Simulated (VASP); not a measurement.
The system is PbSe2.

```
CELL_PARAMETERS angstrom
2.01505 1.16339 5.71372
-2.01505 1.16339 5.71372
0.00000 -2.32678 5.71372
ATOMIC_POSITIONS crystal
Pb 0.00000 0.00000 0.00000
Se 0.23628 0.23628 0.23628
Se 0.76372 0.76372 0.76372
```

Base run:

```yaml
Program: VASP 6.6.1
Functional: PBEsol
Potentials_or_basis: VASP PAW PBE potentials, release 64 (Pb_d, Se)
Cutoff: 500 eV
k_mesh: 6 × 6 × 6
Occupations: fermi-dirac, width 0.02 eV
Spin: no spin polarisation
```

Its results: band gap on the k mesh zero (bands 13 and 14 overlap by 0.63 eV); pressure -0.5 GPa; largest force 0.261 eV/Å.

Q: The run is repeated on the same cell with these changes: k mesh from 6 × 6 × 6 to 2 × 2 × 2. What comes out?

A: Band gap on the k mesh zero (bands 13 and 14 overlap by 0.31 eV); pressure 3.8 GPa; largest force 1.054 eV/Å.

Caveats: some runs use coarse meshes; semilocal functionals underestimate gaps, and a narrow one can read as zero; the PAW data sets were made with another functional, which shifts forces and pressure a little; spin-orbit coupling is left out, which moves the levels of the heavy elements.

Run times: of two timed runs behind this (PBEsol single point; inputs of 3 atoms), the shorter needed 14 s of wall time and the longer 88 s, on one MPI rank of Intel Xeon 8481C. Launch command: `mpirun -np 1 vasp_std > vasp.out`. The hosts were shared with other jobs, which can slow a run.
